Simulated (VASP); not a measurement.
# Li (P6/mmm) in VASP: single point with PBE

Aim: the single point of Li with PBE.

All numbers are computed with VASP 6.6.1; they aren't measurements. Logs are shortened: lines on timing, memory, paths and dates and some standing lists are left out, and cuts for length are marked.

## 1. The cell of the first run

Symmetry: P6/mmm, No. 191, hexagonal system. Conventional cell: a = 4.924 Å, b = 4.924 Å, c = 2.897 Å, α = 90.00°, β = 90.00°, γ = 120.00°. Li (site symmetry 6/mmm) has 14 Li at 2.90 to 3.19 Å within 3.8 Å. Li (site symmetry -6m2) has 11 Li at 2.84 to 3.19 Å within 3.7 Å.

This isn't the form of Li at room conditions, which is bcc.

## 2. Single point, PBE

Input file POSCAR:

```
Li
1.0
    4.9241535908      0.0000000000      0.0000000000
   -2.4620767954      4.2644421018      0.0000000000
    0.0000000000      0.0000000000      2.8970652689
Li
3
Direct
    0.0000000000      0.0000000000      0.0000000000
    0.3333333333      0.6666666667      0.5000000000
    0.6666666667      0.3333333333      0.5000000000
```

Input file INCAR.step1:

```
SYSTEM = Li
ALGO = Normal
EDIFF = 1E-7
ENCUT = 520
GGA = PE
ISIF = 2
ISMEAR = -1
LASPH = .True.
LCHARG = .True.
LREAL = .False.
LWAVE = .False.
NBANDS = 12
NELM = 60
PREC = Accurate
SIGMA = 0.08
```

Input file KPOINTS.step1:

```
k-points
0
Gamma
  8 8 11
  0 0 0
```

Input file INCAR.step2:

```
SYSTEM = Li
ALGO = Normal
EDIFF = 1E-7
ENCUT = 520
GGA = PE
ICHARG = 11
ISIF = 2
ISMEAR = -5
LASPH = .True.
LCHARG = .False.
LORBIT = 11
LREAL = .False.
LWAVE = .False.
NEDOS = 2001
NELM = 60
PREC = Accurate
SIGMA = 0.08
```

Input file KPOINTS.step2:

```
k-points
0
Gamma
  12 12 17
  0 0 0
```

Potentials or basis: VASP PAW PBE potentials, release 64 (Li_sv).

On the command line:

```bash
$ cat potpaw_PBE.64/Li_sv/POTCAR > POTCAR
$ cp INCAR.step1 INCAR
$ cp KPOINTS.step1 KPOINTS
$ mpirun -np 1 vasp_std > vasp.out
$ cp INCAR.step2 INCAR
$ cp KPOINTS.step2 KPOINTS
$ mpirun -np 1 vasp_std > vasp.out
```

OUTCAR:

```text
SYSTEM = Li
   EDIFF = 1E-7
   ENCUT = 520
   GGA = PE
   ICHARG = 11
   ISIF = 2
   ISMEAR = -5
   LASPH = .True.
   LORBIT = 11
   LREAL = .False.
   NELM = 60
   PREC = Accurate

 ion  position               nearest neighbor table
   1  0.000  0.000  0.000-
   2  0.333  0.667  0.500-
   3  0.667  0.333  0.500-

  LATTYP: Found a hexagonal cell.
 ALAT       =     4.9241535908
 C/A-ratio  =     0.5883377144

  Lattice vectors:

 A1 = (   4.9241535908,   0.0000000000,   0.0000000000)
 A2 = (  -2.4620767954,   4.2644421018,   0.0000000000)
 A3 = (   0.0000000000,   0.0000000000,   2.8970652689)

Analysis of symmetry for initial positions (statically):
=====================================================================
 Subroutine PRICEL returns:
 Original cell was already a primitive cell.

 Routine SETGRP: Setting up the symmetry group for a
 hexagonal supercell.

 Subroutine GETGRP returns: Found 24 space group operations
 (whereof 24 operations were pure point group operations)
 out of a pool of 24 trial point group operations.

The static configuration has the point symmetry D_6h.

Analysis of symmetry for dynamics (positions and initial velocities):
=====================================================================
 Subroutine PRICEL returns:
 Original cell was already a primitive cell.

 Routine SETGRP: Setting up the symmetry group for a
 hexagonal supercell.

 Subroutine GETGRP returns: Found 24 space group operations
 (whereof 24 operations were pure point group operations)
 out of a pool of 24 trial point group operations.

The dynamic configuration has the point symmetry D_6h.

 Subroutine INISYM returns: Found 24 space group operations
 (whereof 24 operations are pure point group operations),
 and found     1 'primitive' translations

----------------------------------------------------------------------------------------

                                     Primitive cell

  volume of cell :      60.8348

  direct lattice vectors                    reciprocal lattice vectors
     4.924153591  0.000000000  0.000000000     0.203080587  0.117248631  0.000000000
    -2.462076795  4.264442102  0.000000000     0.000000000  0.234497263  0.000000000
     0.000000000  0.000000000  2.897065269     0.000000000  0.000000000  0.345176897

  length of vectors
     4.924153591  4.924153591  2.897065269     0.234497263  0.234497263  0.345176897

  position of ions in fractional coordinates (direct lattice)
     0.000000000  0.000000000  0.000000000
     0.333333333  0.666666667  0.500000000
     0.666666667  0.333333333  0.500000000

  ion indices of the primitive-cell ions
   primitive index   ion index
                 1           1
                 2           2
                 3           3

----------------------------------------------------------------------------------------

 KPOINTS: k-points

Automatic generation of k-mesh.
 Grid dimensions read from file:
 generate k-points for:   12   12   17

 Generating k-lattice:

  Cartesian coordinates                     Fractional coordinates (reciprocal lattice)
     0.016923382  0.009770719  0.000000000     0.083333333  0.000000000  0.000000000
     0.000000000  0.019541439  0.000000000     0.000000000  0.083333333  0.000000000
     0.000000000  0.000000000  0.020304523     0.000000000  0.000000000  0.058823529

  Length of vectors
     0.019541439  0.019541439  0.020304523

  Shift w.r.t. Gamma in fractional coordinates (k-lattice)
     0.000000000  0.000000000  0.000000000

 TETIRR: Found   2420 inequivalent tetrahedra from    14688

 Subroutine IBZKPT returns following result:
 ===========================================

 Found    171 irreducible k-points:

 Following reciprocal coordinates:
            Coordinates               Weight
  0.000000  0.000000  0.000000      1.000000
  0.083333  0.000000  0.000000      6.000000
  0.166667  0.000000  0.000000      6.000000
  0.250000  0.000000  0.000000      6.000000
  0.333333  0.000000  0.000000      6.000000
  0.416667  0.000000  0.000000      6.000000
[... 16 lines left out ...]
  0.250000  0.000000  0.058824     12.000000
  0.333333  0.000000  0.058824     12.000000
 [... further k-points ...]
   k-points           NKPTS =    171   k-points in BZ     NKDIM =    171   number of bands    NBANDS=      8
   number of dos      NEDOS =   2001   number of ions     NIONS =      3
   total plane-waves  NPLWV =  38400
   dimension x,y,z NGX =    40 NGY =   40 NGZ =   24
   dimension x,y,z NGXF=    80 NGYF=   80 NGZF=   48
   ions per type =               3
   NGX,Y,Z   is equivalent  to a cutoff of  13.50, 13.50, 13.77 a.u.
   NGXF,Y,Z  is equivalent  to a cutoff of  27.01, 27.01, 27.54 a.u.
 SYSTEM =  Li
   PREC   = accura    normal or accurate (medium, high low for compatibility)
   ISTART =      0    job   : 0-new  1-cont  2-samecut
   ICHARG =     11    charge: 1-file 2-atom 10-const
   ISPIN  =      1    spin polarized calculation?
   LNONCOLLINEAR =      F non collinear calculations
   LSORBIT =      F    spin-orbit coupling
   LASPH  =      T    aspherical Exc in radial PAW
   ENCUT  =  520.0 eV  38.22 Ry    6.18 a.u.   9.16  9.16  5.39*2*pi/ulx,y,z
   NELM   =     60;   NELMIN=  2; NELMDL=  0     # of ELM steps
   EDIFF  = 0.1E-06   stopping-criterion for ELM
   LREAL  =      F    real-space projection
   EDIFFG = 0.1E-05   stopping-criterion for IOM
   NSW    =      0    number of steps for IOM
   IBRION =     -1    ionic relax: 0-MD 1-quasi-New 2-CG
   NFREE  =      0    steps in history (QN), initial steepest desc. (CG)
   ISIF   =      2    stress and relaxation
   ISYM   =      2    0-nonsym 1-usesym 2-fastsym
   POTIM  = 0.5000    time-step for ionic-motion
   TEBEG  =    0.0;   TEEND  =   0.0 temperature during run
   PSTRESS=    0.0 pullay stress
   NELECT =       9.0000    total number of electrons
   NUPDOWN=      -1.0000    fix difference up-down
   EMIN   =  10.00;   EMAX   =-10.00  energy-range for DOS
   EFERMI =   0.00;   METHOD = LEGACY
   ISMEAR =    -5;   SIGMA  =   0.08  broadening in eV -4-tet -1-fermi 0-gaus
   EFERMI_NEDOS =   21; number of points for ismear=-14 and -15
   IALGO  =     38    algorithm
   IMIX   =      4    mixing-type and parameters
     AMIX     =   0.40;   BMIX     =  1.00
     AMIX_MAG =   1.60;   BMIX_MAG =  1.00
  volume/ion in A,a.u.               =      20.28       136.84
  Fermi-wavevector in a.u.,A,eV,Ry     =   0.865841  1.636203 10.200032  0.749681
  Thomas-Fermi vector in A             =   1.984143
   LORBIT       =     11    0 simple, 1 ext, 2 COOP (PROOUT), +10 PAW based schemes
   GGA     = PE    functional components
   LHFCALC =     F    Hartree Fock is set to
   AEXX    =    0.0000 exact exchange contribution
   IVDW    =     0    specifies the selected vdW correction
   LEPSILON=     F    determine dielectric tensor
   LRPA    =     F    only Hartree local field effects (RPA)
 non-spin polarized calculation
 Fermi weights with tetrahedron method with Bloechl corrections
  energy-cutoff  :      520.00
  volume of cell :       60.83
 maximum number of plane-waves:      1654
 NGX is ok and might be reduce to    40

 number of electron       8.9999989 magnetization

 Free energy of the ion-electron system (eV)
  ---------------------------------------------------
  ext. energy  EPLUGINS =         0.00000000
  ---------------------------------------------------
  free energy    TOTEN  =        -5.68110430 eV

  energy without entropy =       -5.68110430  energy(sigma->0) =       -5.68110430

 E-fermi :   0.6418     XC(G=0):  -7.0429

 val. band max:        0.6571374549   @ k =   0.3333   0.3333   0.3529
 cond. band min:       0.5397916892   @ k =   0.2500   0.2500   0.2353
 fundamental gap:     -0.1173457657
 Fermi energy:         0.6418159031

 k-point     1 :       0.0000    0.0000    0.0000
  band No.  band energies     occupation
      1     -45.9676      2.00000
      2     -45.9468      2.00000
      3     -45.8363      2.00000
      4      -2.9332      2.00000
      5       2.7393      0.00000
      6       2.7393      0.00000
      7       2.8014      0.00000
      8       2.8015      0.00000

 k-point     2 :       0.0833    0.0000    0.0000
  band No.  band energies     occupation
      1     -45.9673      2.00000
      2     -45.9471      2.00000
      3     -45.8363      2.00000
      4      -2.8907      2.00000
      5       2.0329      0.00000
      6       2.1497      0.00000
      7       3.3389      0.00000
      8       3.5024      0.00000

 k-point     3 :       0.1667    0.0000    0.0000
  band No.  band energies     occupation
      1     -45.9663      2.00000
      2     -45.9479      2.00000
      3     -45.8363      2.00000
      4      -2.7629      2.00000
      5       1.2491     -0.07580
      6       1.6420      0.00000
      7       3.6452      0.00000
      8       4.3438      0.00000
[... 210 lines left out ...]
 k-point    23 :       0.2500    0.0000    0.0588
  band No.  band energies     occupation
      1     -45.9645      2.00000
      2     -45.9490      2.00000
      3     -45.8361      2.00000
      4      -2.5033      2.00000
      5       0.5411      1.29730
      6       1.3072      0.00000
      7       3.7763      0.00000
      8       5.3531      0.00000

 k-point    24 :       0.3333    0.0000    0.0588
  band No.  band energies     occupation
      1     -45.9626      2.00000
      2     -45.9507      2.00000
      3     -45.8362      2.00000
      4      -2.2044      2.00000
      5      -0.1646      2.00348
      6       1.0246      0.00000
      7       3.7760      0.00000
      8       6.4089      0.00000

 [... further k-points ...]

------------------------ aborting loop because EDIFF is reached ----------------------------------------

  FORCE on cell =-STRESS in cart. coord.  units (eV):
  Direction    XX          YY          ZZ          XY          YZ          ZX
  --------------------------------------------------------------------------------------
  -------------------------------------------------------------------------------------
  Total       -0.0525867     -0.0525867      0.0188554      0.0000000     -0.0000000      0.0000000
  in kB       -1.3849506     -1.3849506      0.4965868      0.0000000     -0.0000000      0.0000000
  external PRESSURE =      -0.7577715 kB  Pullay stress =       0.0000000 kB

 VOLUME and BASIS-vectors are now :
 -----------------------------------------------------------------------------
  energy-cutoff  :      520.00
  volume of cell :       60.83
      direct lattice vectors                 reciprocal lattice vectors
     4.924153591  0.000000000  0.000000000     0.203080587  0.117248631  0.000000000
    -2.462076795  4.264442102  0.000000000     0.000000000  0.234497263  0.000000000
     0.000000000  0.000000000  2.897065269     0.000000000  0.000000000  0.345176897

 POSITION                                       TOTAL-FORCE (eV/Angst)
 -----------------------------------------------------------------------------------
      0.00000      0.00000      0.00000        -0.000000     -0.000000      0.000000
     -0.00000      2.84296      1.44853        -0.000000     -0.000000     -0.000000
      2.46208      1.42148      1.44853         0.000000      0.000000      0.000000
 -----------------------------------------------------------------------------------
    total drift:                               -0.000000      0.000000     -0.000000

  FREE ENERGIE OF THE ION-ELECTRON SYSTEM (eV)
  ---------------------------------------------------
  free  energy   TOTEN  =        -5.6811042974 eV

  energy  without entropy=       -5.6811042974  energy(sigma->0) =       -5.68110430

 total charge

# of ion       s       p       d       tot
------------------------------------------
    1        2.033   0.040   0.000   2.073
    2        2.033   0.042   0.000   2.075
    3        2.033   0.042   0.000   2.075
--------------------------------------------------
tot          6.099   0.124   0.000   6.222
```

Run time: 36 s. Hardware: 1 thread of Intel Xeon 6975P-C (Granite Rapids), shared host; peak memory 0.2 GiB.

What came out:

```
Valence electrons inside the program's atomic spheres : Li 2.07, 2.08 (each value once)
```

Caveat: the cutoff is under 1.25 times the usual one of these potentials, so pressure, stress and relaxed cells hold a basis-set (Pulay) error.
